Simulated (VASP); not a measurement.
# Cs3Pr (Im-3m) in VASP: relaxation of cell and atoms with PBE

Aim: the relaxation of cell and atoms of Cs3Pr with PBE.

Everything below comes from runs of VASP 6.6.1. Logs are shortened: lines on timing, memory, paths and dates and some standing lists are left out, and cuts for length are marked.

## (1) The cell of the first run

It takes space group Im-3m (No. 229, cubic). Conventional cell: a = 7.424 Å, b = 7.424 Å, c = 7.424 Å, α = 90.00°, β = 90.00°, γ = 90.00°. Within 4.9 Å of Cs (site symmetry 4/mmm) lie 4 Cs at 3.71 Å and 2 Pr at 3.71 Å. Within 4.9 Å of Pr (site symmetry m-3m) lie 6 Cs at 3.71 Å.

The cell was generated, and may not be a known phase.

## (2) Relaxation of cell and atoms, PBE

INCAR

```
PREC = Accurate
ENCUT = 500
EDIFF = 1E-7
ISMEAR = 0
SIGMA = 0.2
LREAL = False
LASPH = True
NELM = 200
ALGO = Normal
ISIF = 3
LWAVE = False
LCHARG = False
GGA = PE
IBRION = 2
NSW = 36
EDIFFG = -0.08
GGA_COMPAT = False
NELMIN = 4
LMAXMIX = 6
```

KPOINTS

```
Automatic mesh
0
Gamma
  4 4 4
```

POSCAR

```
Cs3Pr
1.0
   -3.7121609400      3.7121609400      3.7121609400
    3.7121609400     -3.7121609400      3.7121609400
    3.7121609400      3.7121609400     -3.7121609400
Cs Pr
3 1
Direct
    0.0000000000      0.5000000000      0.5000000000
    0.5000000000      0.0000000000      0.5000000000
    0.5000000000      0.5000000000      0.0000000000
    0.0000000000      0.0000000000      0.0000000000
```

Potentials or basis: VASP PAW PBE potentials, release 64 (Cs_sv, Pr_3), 4f in core.

On the command line:

```bash
cat potpaw_PBE.64/Cs_sv/POTCAR potpaw_PBE.64/Pr_3/POTCAR > POTCAR
mpirun -np 1 vasp_std > vasp.out
```

OUTCAR:

```text
PREC = Accurate
   ENCUT = 500
   EDIFF = 1E-7
   ISMEAR = 0
   LREAL = False
   LASPH = True
   NELM = 200
   ISIF = 3
   GGA = PE
   IBRION = 2
   NSW = 36
   EDIFFG = -0.08
   NELMIN = 4

 ion  position               nearest neighbor table
   1  0.000  0.500  0.500-
   2  0.500  0.000  0.500-
   3  0.500  0.500  0.000-
   4  0.000  0.000  0.000-

  LATTYP: Found a body centered cubic cell.
 ALAT       =     7.4243218800

  Lattice vectors:

 A1 = (  -3.7121609400,   3.7121609400,   3.7121609400)
 A2 = (   3.7121609400,  -3.7121609400,   3.7121609400)
 A3 = (   3.7121609400,   3.7121609400,  -3.7121609400)

Analysis of symmetry for initial positions (statically):
=====================================================================
 Subroutine PRICEL returns:
 Original cell was already a primitive cell.

 Routine SETGRP: Setting up the symmetry group for a
 body centered cubic supercell.

 Subroutine GETGRP returns: Found 48 space group operations
 (whereof 48 operations were pure point group operations)
 out of a pool of 48 trial point group operations.

The static configuration has the point symmetry O_h .

Analysis of symmetry for dynamics (positions and initial velocities):
=====================================================================
 Subroutine PRICEL returns:
 Original cell was already a primitive cell.

 Routine SETGRP: Setting up the symmetry group for a
 body centered cubic supercell.

 Subroutine GETGRP returns: Found 48 space group operations
 (whereof 48 operations were pure point group operations)
 out of a pool of 48 trial point group operations.

The dynamic configuration has the point symmetry O_h .

 Subroutine INISYM returns: Found 48 space group operations
 (whereof 48 operations are pure point group operations),
 and found     1 'primitive' translations

----------------------------------------------------------------------------------------

                                     Primitive cell

  volume of cell :     204.6164

  direct lattice vectors                    reciprocal lattice vectors
    -3.712160940  3.712160940  3.712160940     0.000000000  0.134692436  0.134692436
     3.712160940 -3.712160940  3.712160940     0.134692436  0.000000000  0.134692436
     3.712160940  3.712160940 -3.712160940     0.134692436  0.134692436  0.000000000

  length of vectors
     6.429651354  6.429651354  6.429651354     0.190483870  0.190483870  0.190483870

  position of ions in fractional coordinates (direct lattice)
     0.000000000  0.500000000  0.500000000
     0.500000000  0.000000000  0.500000000
     0.500000000  0.500000000  0.000000000
     0.000000000  0.000000000  0.000000000

  ion indices of the primitive-cell ions
   primitive index   ion index
                 1           1
                 2           2
                 3           3
                 4           4

----------------------------------------------------------------------------------------

 KPOINTS: Automatic mesh

Automatic generation of k-mesh.
 Grid dimensions read from file:
 generate k-points for:    4    4    4

 Generating k-lattice:

  Cartesian coordinates                     Fractional coordinates (reciprocal lattice)
     0.000000000  0.033673109  0.033673109     0.250000000  0.000000000  0.000000000
     0.033673109  0.000000000  0.033673109     0.000000000  0.250000000  0.000000000
     0.033673109  0.033673109  0.000000000     0.000000000  0.000000000  0.250000000

  Length of vectors
     0.047620967  0.047620967  0.047620967

  Shift w.r.t. Gamma in fractional coordinates (k-lattice)
     0.000000000  0.000000000  0.000000000

 Subroutine IBZKPT returns following result:
 ===========================================

 Found      8 irreducible k-points:

 Following reciprocal coordinates:
            Coordinates               Weight
  0.000000  0.000000  0.000000      1.000000
  0.250000  0.000000  0.000000     12.000000
  0.500000  0.000000  0.000000      6.000000
  0.250000  0.250000  0.000000     24.000000
  0.250000  0.250000  0.250000      2.000000
 -0.250000  0.250000  0.250000      6.000000
  0.500000  0.500000  0.250000     12.000000
  0.500000  0.500000  0.500000      1.000000
   k-points           NKPTS =      8   k-points in BZ     NKDIM =      8   number of bands    NBANDS=     23
   number of dos      NEDOS =    301   number of ions     NIONS =      4
   total plane-waves  NPLWV = 110592
   dimension x,y,z NGX =    48 NGY =   48 NGZ =   48
   dimension x,y,z NGXF=    96 NGYF=   96 NGZF=   96
   ions per type =               3   1
   NGX,Y,Z   is equivalent  to a cutoff of  12.41, 12.41, 12.41 a.u.
   NGXF,Y,Z  is equivalent  to a cutoff of  24.82, 24.82, 24.82 a.u.
 SYSTEM =  unknown system
   PREC   = accura    normal or accurate (medium, high low for compatibility)
   ISTART =      0    job   : 0-new  1-cont  2-samecut
   ICHARG =      2    charge: 1-file 2-atom 10-const
   ISPIN  =      1    spin polarized calculation?
   LNONCOLLINEAR =      F non collinear calculations
   LSORBIT =      F    spin-orbit coupling
   LASPH  =      T    aspherical Exc in radial PAW
   ENCUT  =  500.0 eV  36.75 Ry    6.06 a.u.  11.72 11.72 11.72*2*pi/ulx,y,z
   NELM   =    200;   NELMIN=  4; NELMDL= -5     # of ELM steps
   EDIFF  = 0.1E-06   stopping-criterion for ELM
   LREAL  =      F    real-space projection
   EDIFFG = -.8E-01   stopping-criterion for IOM
   NSW    =     36    number of steps for IOM
   IBRION =      2    ionic relax: 0-MD 1-quasi-New 2-CG
   NFREE  =      1    steps in history (QN), initial steepest desc. (CG)
   ISIF   =      3    stress and relaxation
   ISYM   =      2    0-nonsym 1-usesym 2-fastsym
   POTIM  = 0.5000    time-step for ionic-motion
   TEBEG  =    0.0;   TEEND  =   0.0 temperature during run
   PSTRESS=    0.0 pullay stress
   NELECT =      38.0000    total number of electrons
   NUPDOWN=      -1.0000    fix difference up-down
   EMIN   =  10.00;   EMAX   =-10.00  energy-range for DOS
   EFERMI =   0.00;   METHOD = LEGACY
   ISMEAR =     0;   SIGMA  =   0.20  broadening in eV -4-tet -1-fermi 0-gaus
   EFERMI_NEDOS =   21; number of points for ismear=-14 and -15
   IALGO  =     38    algorithm
   IMIX   =      4    mixing-type and parameters
     AMIX     =   0.40;   BMIX     =  1.00
     AMIX_MAG =   1.60;   BMIX_MAG =  1.00
  volume/ion in A,a.u.               =      51.15       345.20
  Fermi-wavevector in a.u.,A,eV,Ry     =   0.934019  1.765041 11.869617  0.872392
  Thomas-Fermi vector in A             =   2.060781
   LORBIT       =      0    0 simple, 1 ext, 2 COOP (PROOUT), +10 PAW based schemes
   GGA     = PE    functional components
   LHFCALC =     F    Hartree Fock is set to
   AEXX    =    0.0000 exact exchange contribution
   IVDW    =     0    specifies the selected vdW correction
   LEPSILON=     F    determine dielectric tensor
   LRPA    =     F    only Hartree local field effects (RPA)
 conjugate gradient relaxation of ions
 non-spin polarized calculation
 Gauss-broadening in eV      SIGMA  =   0.20
  energy-cutoff  :      500.00
  volume of cell :      204.62
 maximum number of plane-waves:      5233
 NGX is ok and might be reduce to    48

--------------------------------------- Ionic step        1  -------------------------------------------

 number of electron      38.0000007 magnetization

 Free energy of the ion-electron system (eV)
  ---------------------------------------------------
  ext. energy  EPLUGINS =         0.00000000
  ---------------------------------------------------
  free energy    TOTEN  =        -3.84410055 eV

  energy without entropy =       -3.66619356  energy(sigma->0) =       -3.75514706

------------------------ aborting loop because EDIFF is reached ----------------------------------------

  FORCE on cell =-STRESS in cart. coord.  units (eV):
  Direction    XX          YY          ZZ          XY          YZ          ZX
  --------------------------------------------------------------------------------------
  -------------------------------------------------------------------------------------
  Total        2.8012086      2.8012086      2.8012086      0.0000000      0.0000000     -0.0000000
  in kB       21.9338896     21.9338896     21.9338896      0.0000000      0.0000000     -0.0000000
  external PRESSURE =      21.9338896 kB  Pullay stress =       0.0000000 kB

 VOLUME and BASIS-vectors are now :
 -----------------------------------------------------------------------------
  energy-cutoff  :      500.00
  volume of cell :      204.62
      direct lattice vectors                 reciprocal lattice vectors
    -3.712160940  3.712160940  3.712160940     0.000000000  0.134692436  0.134692436
     3.712160940 -3.712160940  3.712160940     0.134692436  0.000000000  0.134692436
     3.712160940  3.712160940 -3.712160940     0.134692436  0.134692436  0.000000000
[... 77 lines left out ...]
 POSITION                                       TOTAL-FORCE (eV/Angst)
 -----------------------------------------------------------------------------------
      4.14090      0.00000      0.00000         0.000000     -0.000000      0.000000
      0.00000      4.14090      0.00000         0.000000     -0.000000      0.000000
      0.00000      0.00000      4.14090         0.000000     -0.000000     -0.000000
      0.00000     -0.00000      0.00000        -0.000000      0.000000     -0.000000
 -----------------------------------------------------------------------------------
    total drift:                               -0.000000     -0.000000      0.000000

  FREE ENERGIE OF THE ION-ELECTRON SYSTEM (eV)
  ---------------------------------------------------
  free  energy   TOTEN  =        -4.3445542355 eV

  energy  without entropy=       -4.1196073855  energy(sigma->0) =       -4.23208081

--------------------------------------- Ionic step        4  -------------------------------------------

 number of electron      37.9999987 magnetization

 Free energy of the ion-electron system (eV)
  ---------------------------------------------------
  ext. energy  EPLUGINS =         0.00000000
  ---------------------------------------------------
  free energy    TOTEN  =        -4.36093040 eV

  energy without entropy =       -4.12420272  energy(sigma->0) =       -4.24256656

 E-fermi :   1.1956     XC(G=0):  -6.6616

 val. band max:        1.1573191899   @ k =   0.5000   0.0000   0.0000
 cond. band min:       1.2399663757   @ k =   0.5000   0.5000   0.2500
 fundamental gap:      0.0826471858
 Fermi energy:         1.1956248792

 k-point     1 :       0.0000    0.0000    0.0000
  band No.  band energies     occupation
      1     -36.7615      2.00000
      2     -22.3213      2.00000
      3     -22.2422      2.00000
      4     -22.2422      2.00000
      5     -18.6454      2.00000
      6     -18.6454      2.00000
[... 15 lines left out ...]
     22       1.3536      0.26412
     23       2.4504      0.00000
[... 202 lines left out ...]
 POSITION                                       TOTAL-FORCE (eV/Angst)
 -----------------------------------------------------------------------------------
      4.22394      0.00000      0.00000         0.000000      0.000000      0.000000
      4.22394      0.00000      4.22394         0.000000      0.000000      0.000000
      0.00000      0.00000      4.22394         0.000000     -0.000000      0.000000
     -4.22394      4.22394      4.22394        -0.000000     -0.000000     -0.000000
 -----------------------------------------------------------------------------------
    total drift:                                0.000000      0.000000     -0.000000

  FREE ENERGIE OF THE ION-ELECTRON SYSTEM (eV)
  ---------------------------------------------------
  free  energy   TOTEN  =        -4.3609303979 eV

  energy  without entropy=       -4.1242027167  energy(sigma->0) =       -4.24256656

 reached required accuracy - stopping structural energy minimisation
```

Run time: 3.3 min. Hardware: 1 thread of Intel Xeon Platinum 8488C (Sapphire Rapids), shared host; peak memory 0.35 GiB.

Results:

```
Free energy                           : -4.3609 eV
Relaxed volume                        : 75.36 Å³/atom
Relaxed cell                          : a = 7.316 Å, b = 7.316 Å, c = 7.316 Å, α = 109.47°, β = 109.47°, γ = 109.47°
Space group after relaxing (to 0.1 Å) : Im-3m (No. 229)
Energy gained by relaxing             : 129.2 meV/atom
Ionic steps                           : 4
Pressure after relaxing               : 0.1 GPa
Band gap on the k mesh                : zero (bands 19 and 20 overlap by 0.46 eV)
```

The path:
| step | energy change (eV) | largest force (eV/Å) | pressure (GPa) | volume (Å³) |
| --- | --- | --- | --- | --- |
| 1 | 0.0000 | 0.0000 | 2.19 | 204.62 |
| 2 | -0.2376 | 0.0000 | 1.40 | 226.06 |
| 3 | -0.5005 | 0.0000 | 0.24 | 284.02 |
| 4 | -0.5168 | 0.0000 | 0.07 | 301.45 |

Final structure:
```cif
data_structure
_symmetry_space_group_name_H-M 'P 1'
_symmetry_Int_Tables_number 1
_cell_length_a 7.3161
_cell_length_b 7.3161
_cell_length_c 7.3161
_cell_angle_alpha 109.471
_cell_angle_beta 109.471
_cell_angle_gamma 109.471
_cell_volume 301.45
loop_
_atom_site_label
_atom_site_type_symbol
_atom_site_fract_x
_atom_site_fract_y
_atom_site_fract_z
_atom_site_occupancy
Cs1 Cs 0.00000 0.50000 0.50000 1
Cs2 Cs 0.50000 0.00000 0.50000 1
Cs3 Cs 0.50000 0.50000 0.00000 1
Pr1 Pr 0.00000 0.00000 0.00000 1
```

Levels at points of the mesh, in eV from the Fermi level:
```csv
k point,band 15,band 16,band 17,band 18,band 19,band 20,band 21,band 22,band 23
"(0.00, 0.00, 0.00)",-9.99,-9.99,-2.11,-0.40,-0.40,-0.40,0.16,0.16,1.25
"(0.50, 0.00, 0.00)",-10.23,-10.00,-1.06,-0.44,-0.04,0.37,0.49,0.50,0.54
"(0.50, 0.50, 0.50)",-10.00,-10.00,-1.03,-0.15,-0.15,0.24,0.24,0.24,0.92
```

Caveat: the volume moved by over 15 % at a fixed basis, so the end points are rough; spin-orbit coupling is left out, which moves the levels of the heavy elements; the 4f electrons are frozen in the core, so they carry no moment and show no levels. Spin polarisation is off, so any magnetic state and its effect on volume and gap are missing.

The gap in the log of VASP goes by the Fermi energy; the results here count the filled bands.